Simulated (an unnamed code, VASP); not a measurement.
One calculation of W3Br, two programs

```
W Br
1.0
     5.06480    0.00000    0.00000
     0.00000    5.06480    0.00000
     0.00000    0.00000    2.76863
W Br
3 1
Direct
  0.00000 0.00000 0.00000
  0.00000 0.50000 0.50000
  0.50000 0.00000 0.50000
  0.50000 0.50000 0.50000
```

Alike in both runs: functional PBE; k mesh 8 × 8 × 12; occupations gaussian, width 0.1 eV; no spin polarisation.

The unnamed code relaxed the structure, and its values are those at the end. VASP's run is a single point on that final structure, the one shown.

|  | VASP | unnamed code |
| --- | --- | --- |
| version | VASP 6.6.1 | unnamed code |
| potentials or method | VASP PAW PBE potentials, release 64 (W_sv, Br) | scalar-relativistic, plane waves, PAW |
| plane-wave cutoff (eV) | 520 | 420 |
| valence electrons in the cell | 49 | 49 |

|  | VASP | unnamed code | unnamed code less VASP |
| --- | --- | --- | --- |
| gap on the k mesh at the Fermi level (eV) | none | none | - |
| pressure (GPa) | 0.3 | 0.0 | -0.30 |

A gap of «none» marks a metal or a gap that the smearing closes.

Spin-orbit coupling is off throughout.

How long it took:

- unnamed code: 150 s of wall time on 1 thread of an Intel Xeon at 2.5 GHz (Skylake/Cascade Lake), started by `dft run input.yaml --threads 1 --pin off --max-ram 2560MiB --backend cpu --events-out ev --progress --plain --runs-dir out`.

Each time is that of a single run on a shared host, so it is rough. The unnamed code's time covers its whole relaxation, of 6 steps. The unnamed code was a development build.
